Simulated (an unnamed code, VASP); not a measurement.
## Hg: VASP beside the unnamed code

The input INCAR:

```
ALGO = Normal
EDIFF = 1E-8
ENCUT = 520
GGA = CA
ISIF = 2
ISMEAR = -1
LASPH = T
LCHARG = F
LEFG = T
LREAL = F
LWAVE = F
NBANDS = 12
NELM = 80
PREC = Accurate
SIGMA = 0.03
```

The input KPOINTS:

```
k-points
0
Gamma
  12 12 12
```

POSCAR

```
Hg
1.0
    1.7127004508      0.9888280663      2.2340000000
   -1.7127004508      0.9888280663      2.2340000000
    0.0000000000     -1.9776561325      2.2340000000
Hg
1
Direct
    0.0000000000      0.0000000000      0.0000000000
```

Input for the unnamed code:

```yaml
crystal:
  lattice:
    - [1.7127004508, 0.9888280663, 2.234]
    - [-1.7127004508, 0.9888280663, 2.234]
    - [0.0, -1.9776561325, 2.234]
  atoms:
    - { symbol: Hg, position: [0.0, 0.0, 0.0] }
kpoints:
  mp_grid: { grid: [12, 12, 12] }
scf:
  occupations: { method: fermi_dirac, width: 0.03 }
hamiltonian:
  xc: lda
  pseudopotentials: { kind: all_electron, datasets: crystal }
output:
  forces: true
  stress: true
  eigenvalues: true
  efg: { contact_densities: true }
```

Change from the starting cell: equal xx and yy strain of -1 %, crystal datasets.

Alike in both runs: task electric field gradients; functional LDA; k mesh 12 × 12 × 12; occupations fermi-dirac, width 0.03 eV; no spin polarisation.

```csv
,VASP,unnamed code
version,VASP 6.6.1,unnamed code
potentials or method,"VASP PAW LDA potentials, release 64 (Hg), cutoff 520 eV","all-electron PAW with datasets made for the crystal, scalar-relativistic"
```

The unnamed code gave:

```
pressure (GPa)                                                : -0.9
traceless stress, the component that is largest in VASP (GPa) : -0.70
size of Vzz on the site where it differs most (V/Å²)          : 121.3
```

**Question.** What did VASP give for the same quantities?

**Answer.** Pressure (GPa): -0.3; traceless stress, the component that is largest in VASP (GPa): -0.31; size of Vzz on the site where it differs most (V/Å²): 154.5.

LDA's correlation is that of Perdew and Zunger in VASP and of Perdew and Wang (1992) in the unnamed code. The unnamed code ran all-electron here, and VASP with PAW potentials.

Neither program's run includes spin-orbit coupling.

How long it took:

|  | VASP | unnamed code |
| --- | --- | --- |
| wall time | not given | 5.7 s |
| run on | 1 core | 1 thread |
| processor | AMD EPYC 9R45 (Zen 5) | Intel Xeon Platinum 8488C (Sapphire Rapids) |
| launch command | `mpirun -np 1 vasp_std > vasp.out` | `dft run input.yaml --threads 1 --pin off --max-ram 3072MiB --backend cpu --events-out ev --progress --plain --runs-dir out` |

Each run was timed once on a host shared with other jobs, which can slow it. A time includes anything else that the run computed. The unnamed code was a development build. These times show the scale of the cost.
